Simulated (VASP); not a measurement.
# Zr (P6_3/mmc) in VASP: further runs, part 2 of 2

VASP 6.6.1. Earlier steps stand in the parts before.

### Step 3. Single point, revPBE, collinear spin (21.88 Å³/atom)

This run uses another cell than the first one, of 21.88 Å³/atom.

INCAR reads:

```
SYSTEM = Zr
  ALGO = Normal
  EDIFF = 1E-7
  ENCUT = 520
  GGA = RE
  ISIF = 2
  ISMEAR = -1
  ISPIN = 2
  LASPH = .True.
  LCHARG = .False.
  LMAXMIX = 4
  LORBIT = 11
  LREAL = .False.
  LWAVE = .False.
  MAGMOM = 1 1
  NBANDS = 23
  NELM = 150
  PREC = Accurate
  SIGMA = 0.05
```

KPOINTS reads:

```
k-points
0
Gamma
  18 18 10
  0 0 0
```

POSCAR reads:

```
Zr
1.0
    3.1643509656      0.0000000000      0.0000000000
   -1.5821754828      2.7404083227      0.0000000000
    0.0000000000      0.0000000000      5.0470280869
Zr
2
Direct
    0.3333333333      0.6666666667      0.2500000000
    0.6666666667      0.3333333333      0.7500000000
```

Potentials or basis: VASP PAW PBE potentials, release 64 (Zr_sv).

The run is started by

```
$ cat potpaw_PBE.64/Zr_sv/POTCAR > POTCAR
$ mpirun -np 1 vasp_std > vasp.out
```

OUTCAR:

```text
SYSTEM = Zr
   EDIFF = 1E-7
   ENCUT = 520
   GGA = RE
   ISIF = 2
   ISMEAR = -1
   ISPIN = 2
   LASPH = .True.
   LORBIT = 11
   LREAL = .False.
   NELM = 150
   PREC = Accurate

 ion  position               nearest neighbor table
   1  0.333  0.667  0.250-   2 3.12   2 3.12   2 3.12   2 3.12   2 3.12   2 3.12
   2  0.667  0.333  0.750-   1 3.12   1 3.12   1 3.12   1 3.12   1 3.12   1 3.12

  LATTYP: Found a hexagonal cell.
 ALAT       =     3.1643509656
 C/A-ratio  =     1.5949646995

  Lattice vectors:

 A1 = (   3.1643509656,   0.0000000000,   0.0000000000)
 A2 = (  -1.5821754828,   2.7404083227,   0.0000000000)
 A3 = (   0.0000000000,   0.0000000000,   5.0470280869)

Analysis of symmetry for initial positions (statically):
=====================================================================
 Subroutine PRICEL returns:
 Original cell was already a primitive cell.

 Routine SETGRP: Setting up the symmetry group for a
 hexagonal supercell.

 Subroutine GETGRP returns: Found 24 space group operations
 (whereof 12 operations were pure point group operations)
[... 1442 lines left out ...]
     23      20.8680      0.00000

 [... further k-points ...]

------------------------ aborting loop because EDIFF is reached ----------------------------------------

  FORCE on cell =-STRESS in cart. coord.  units (eV):
  Direction    XX          YY          ZZ          XY          YZ          ZX
  --------------------------------------------------------------------------------------
  -------------------------------------------------------------------------------------
  Total        2.3029281      2.3029281      2.5286629      0.0000000     -0.0000000      0.0000000
  in kB       84.3053847     84.3053847     92.5690660      0.0000000     -0.0000000      0.0000000
  external PRESSURE =      87.0599451 kB  Pullay stress =       0.0000000 kB

 VOLUME and BASIS-vectors are now :
 -----------------------------------------------------------------------------
  energy-cutoff  :      520.00
  volume of cell :       43.77
      direct lattice vectors                 reciprocal lattice vectors
     3.164350966  0.000000000  0.000000000     0.316020571  0.182454562  0.000000000
    -1.582175483  2.740408323  0.000000000     0.000000000  0.364909124  0.000000000
     0.000000000  0.000000000  5.047028087     0.000000000  0.000000000  0.198136405

 POSITION                                       TOTAL-FORCE (eV/Angst)
 -----------------------------------------------------------------------------------
     -0.00000      1.82694      1.26176         0.000000      0.000000      0.000000
      1.58218      0.91347      3.78527        -0.000000     -0.000000      0.000000
 -----------------------------------------------------------------------------------
    total drift:                                0.000000     -0.000000      0.000000

  FREE ENERGIE OF THE ION-ELECTRON SYSTEM (eV)
  ---------------------------------------------------
  free  energy   TOTEN  =       -16.2724936329 eV

  energy  without entropy=      -16.2557098421  energy(sigma->0) =      -16.26410174

 total charge

# of ion       s       p       d       tot
------------------------------------------
    1        2.242   5.964   1.691   9.897
    2        2.242   5.964   1.691   9.897
--------------------------------------------------
tot          4.484  11.929   3.382  19.795

 magnetization (x)

# of ion       s       p       d       tot
------------------------------------------
    1       -0.000  -0.000  -0.000  -0.000
    2       -0.000  -0.000  -0.000  -0.000
--------------------------------------------------
tot         -0.000  -0.000  -0.000  -0.000
```

OSZICAR:

```text
N       E                     dE             d eps       ncg     rms          rms(c)
DAV:   1     0.217886666059E+03    0.21789E+03   -0.12866E+04 20456   0.105E+03
DAV:   2    -0.793076292763E+00   -0.21868E+03   -0.21213E+03 24114   0.322E+02
DAV:   3    -0.162505142478E+02   -0.15457E+02   -0.15262E+02 39011   0.615E+01
DAV:   4    -0.165724373366E+02   -0.32192E+00   -0.32174E+00 23095   0.902E+00
DAV:   5    -0.165763443881E+02   -0.39071E-02   -0.39069E-02 29433   0.831E-01    0.165E+01
DAV:   6    -0.162960540317E+02    0.28029E+00   -0.79397E-01 24883   0.588E+00    0.680E+00
DAV:   7    -0.162468707775E+02    0.49183E-01   -0.42038E-01 27355   0.387E+00    0.401E+00
DAV:   8    -0.162662266438E+02   -0.19356E-01   -0.47226E-02 27800   0.122E+00    0.104E+00
DAV:   9    -0.162703657912E+02   -0.41391E-02   -0.54949E-03 26057   0.565E-01    0.581E-01
DAV:  10    -0.162724521554E+02   -0.20864E-02   -0.56713E-03 23104   0.661E-01    0.817E-02
DAV:  11    -0.162724959031E+02   -0.43748E-04   -0.31052E-04 26706   0.118E-01    0.232E-02
DAV:  12    -0.162724913232E+02    0.45799E-05   -0.11696E-05 27082   0.212E-02    0.143E-02
DAV:  13    -0.162724932162E+02   -0.18930E-05   -0.51233E-06 25833   0.180E-02    0.324E-03
DAV:  14    -0.162724935903E+02   -0.37407E-06   -0.78617E-07 25028   0.540E-03    0.923E-04
DAV:  15    -0.162724936329E+02   -0.42668E-07   -0.55268E-08 15658   0.134E-03
   1 F= -.16272494E+02 E0= -.16264102E+02  d E =-.167838E-01  mag=    -0.0000
```

stdout:

```text
POSCAR found type information on POSCAR Zr
 POSCAR found :  1 types and       2 ions
 scaLAPACK will be used
 -----------------------------------------------------------------------------
|                                                                             |
|                                                                             |
|     You enforced a specific xc type in the INCAR file but a different       |
|     I HOPE YOU KNOW WHAT YOU ARE DOING!                                     |
|                                                                             |
 -----------------------------------------------------------------------------

 LDA part: xc-table for (Slater+PW92), standard interpolation
 POSCAR, INCAR and KPOINTS ok, starting setup
 FFT: planning ... GRIDC
 FFT: planning ... GRID_SOFT
 FFT: planning ... GRID
 WAVECAR not read
 entering main loop
```

Wall time 3.9 min (1 thread of Intel Xeon (Emerald Rapids), shared host); peak memory 0.4 GiB.

What came out:

```
Free energy                                           : -16.2725 eV
Pressure                                              : 8.7 GPa
Band gap on the k mesh                                : zero (filled and empty bands overlap)
Net moment                                            : 0.00 μB per cell
Valence electrons inside the program's atomic spheres : Zr 9.90
```

Caveat: the cell stands under pressure; the PAW data sets were made with another functional, which shifts forces and pressure a little.
